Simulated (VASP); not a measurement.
Wanted: the native input for a VASP 6.6.1 run.

```yaml
Task: single point
Functional: PBEsol
Potentials_or_basis: VASP PAW PBE potentials, release 64 (Fe)
Cutoff: 520 eV
k_mesh: 14 × 14 × 8
Occupations: fermi-dirac, width 0.1 eV
Spin: no spin polarisation
Dipole_correction: no
k_mesh_for_the_DOS: 21 × 21 × 12
Occupations_for_the_DOS: tetrahedron
Further_INCAR_settings: ALGO = Normal; EDIFF = 1e-07
```

Crystal: Fe.

```
Fe
1.0
     2.34700    0.00000    0.00000
    -1.17350    2.03256    0.00000
     0.00000    0.00000    3.79700
Fe
2
Cartesian
  0.0000 1.3550 0.9493
  1.1735 0.6775 2.8478
```

This isn't the form of Fe at room conditions, which is bcc.

One way to write it, as run:

POSCAR

```
Fe
1.0
    2.3470000000      0.0000000000      0.0000000000
   -1.1735000000      2.0325616227      0.0000000000
    0.0000000000      0.0000000000      3.7970000000
Fe
2
Direct
    0.3333333333      0.6666666667      0.2500000000
    0.6666666667      0.3333333333      0.7500000000
```

INCAR.step1

```
ALGO = Normal
EDIFF = 1E-7
ENCUT = 520
GGA = PS
ISIF = 2
ISMEAR = -1
LASPH = True
LCHARG = True
LMAXMIX = 4
LREAL = False
LWAVE = False
NBANDS = 15
NELM = 100
PREC = Accurate
SIGMA = 0.1
```

KPOINTS.step1

```
k-points
0
Gamma
  14 14 8
```

INCAR.step2

```
ALGO = Normal
EDIFF = 1E-7
ENCUT = 520
GGA = PS
ICHARG = 11
ISIF = 2
ISMEAR = -5
LASPH = True
LCHARG = False
LMAXMIX = 4
LORBIT = 11
LREAL = False
LWAVE = False
NEDOS = 2001
NELM = 100
PREC = Accurate
SIGMA = 0.1
```

KPOINTS.step2

```
k-points
0
Gamma
  21 21 12
```

Potentials or basis: VASP PAW PBE potentials, release 64 (Fe).

Launch:

```sh
$ cat potpaw_PBE.64/Fe/POTCAR > POTCAR
$ cp INCAR.step1 INCAR
$ cp KPOINTS.step1 KPOINTS
$ mpirun -np 1 vasp_std > vasp.out
$ cp INCAR.step2 INCAR
$ cp KPOINTS.step2 KPOINTS
$ mpirun -np 1 vasp_std > vasp.out
```

It gave:

| Item | Value |
| --- | --- |
| Valence electrons inside the program's atomic spheres | Fe 7.85 |

Caveat: the run has no spin polarisation.

It took 120 s on 1 thread of Intel Xeon 8259CL (shared host), peak memory 0.19 GiB.
